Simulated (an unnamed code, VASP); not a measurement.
One calculation of TiAl, two programs

The input POSCAR:

```
TiAl
1.0
    2.9480723564      0.0000000000      0.0000000000
   -1.4740361782      2.5531055528      0.0000000000
    0.0000000000      0.0000000000      4.4251344905
Ti Al
1 1
Direct
    0.0000000000      0.0000000000      0.0000000000
    0.3333333333      0.6666666667      0.5000000000
```

File INCAR.step1:

```
PREC = Accurate
ENCUT = 520
ISMEAR = 0
SIGMA = 0.15
LREAL = F
LASPH = T
NELM = 80
NBANDS = 14
GGA = PE
ALGO = Normal
EDIFF = 1E-4
LWAVE = T
LCHARG = F
```

INCAR.step2

```
PREC = Accurate
ENCUT = 520
EDIFF = 1E-6
ISMEAR = 0
SIGMA = 0.15
LREAL = F
LASPH = T
NELM = 80
ALGO = Normal
ISIF = 2
LWAVE = F
LCHARG = T
METAGGA = R2SCAN
LMIXTAU = T
LELF = T
LVHAR = T
NBANDS = 14
ISTART = 1
```

KPOINTS

```
Automatic mesh
0
Gamma
  24 24 12
```

Input for the unnamed code:

```yaml
crystal:
  lattice:
    - [2.9480723564, 0.0, 0.0]
    - [-1.4740361782, 2.5531055528, 0.0]
    - [0.0, 0.0, 4.4251344905]
  atoms:
    - { symbol: Ti, position: [0.0, 0.0, 0.0] }
    - { symbol: Al, position: [0.3333333333, 0.6666666667, 0.5] }
basis:
  ecutwfc: 500
kpoints:
  mp_grid: { grid: [24, 24, 12] }
hamiltonian:
  xc: r2scan
scf:
  occupations: { method: gaussian, width: 0.15 }
output:
  forces: true
  stress: true
  eigenvalues: true
```

Alike in both runs: task single point; functional r2SCAN; k mesh 24 × 24 × 12; occupations gaussian, width 0.15 eV; no spin polarisation.

```csv
,VASP,unnamed code
version,VASP 6.6.1,unnamed code
potentials or method,"VASP PAW PBE potentials, release 64 (Ti_sv, Al)","scalar-relativistic, plane waves, PAW"
plane-wave cutoff (eV),520,500
valence electrons in the cell,15,15
```

|  | VASP | unnamed code | unnamed code less VASP |
| --- | --- | --- | --- |
| gap on the k mesh at the Fermi level (eV) | none | none | - |
| pressure (GPa) | 0.4 | 0.3 | -0.10 |
| traceless stress, the component that is largest in VASP (GPa) | 6.35 | 6.35 | +0.009 |

VASP's potentials were made for PBE, not for r2SCAN. A gap of «none» marks a metal or a gap that the smearing closes.

Run times:

|  | unnamed code | VASP |
| --- | --- | --- |
| wall time | 16 s | not given |
| run on | 1 thread | 1 core |
| processor | Intel Xeon 6975P-C (Granite Rapids) | Intel Xeon 8259CL |
| launch command | `dft run input.yaml --threads 1 --pin off --max-ram 2560MiB --backend cpu --events-out ev --progress --plain --runs-dir out` | `mpirun -np 1 vasp_std > vasp.out` |

Each run was timed once on a host shared with other jobs, which can slow it. A time includes anything else that the run computed. The unnamed code was a development build.
